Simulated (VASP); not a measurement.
Crystal: KLiBr2.

```
Li K Br
1.0
     2.10909    1.21768    7.19814
    -2.10909    1.21768    7.19814
     0.00000   -2.43536    7.19814
Li K Br
1 1 2
Cartesian
  2.1091 1.2177 7.1981
  0.0000 0.0000 10.7972
  0.0000 0.0000 5.7080
  0.0000 0.0000 15.8864
```

Base run:

- Program: VASP 6.6.1
- Functional: PBE
- Potentials or basis: VASP PAW PBE potentials, release 64 (Li_sv, K_sv, Br)
- Cutoff: 520 eV
- k mesh: 8 × 8 × 8
- Occupations: fermi-dirac, width 0.02 eV
- Spin: no spin polarisation

Its results: band gap on the k mesh 4.42 eV; largest force 0.054 eV/Å.

**Question.** The run is repeated on the same cell with these changes: functional from PBE to r2SCAN; occupations from fermi-dirac, width 0.02 eV to gaussian, width 0.01 eV. What comes out?

**Answer.** Band gap on the k mesh 5.15 eV; largest force 0.015 eV/Å.

Caveats: the PAW data sets were made with another functional, which shifts forces and pressure a little (at least some runs).

A k mesh can miss the band edges.

Wall times with 4 atoms in the input: PBE single point, 2.9 min; r2SCAN single point, 15 min. They ran on one MPI rank of Intel Xeon 6975P-C (Granite Rapids). Launch command: `mpirun -np 1 vasp_std > vasp.out`. Each time covers all that its run computed. The hosts were shared with other jobs, which can slow a run.
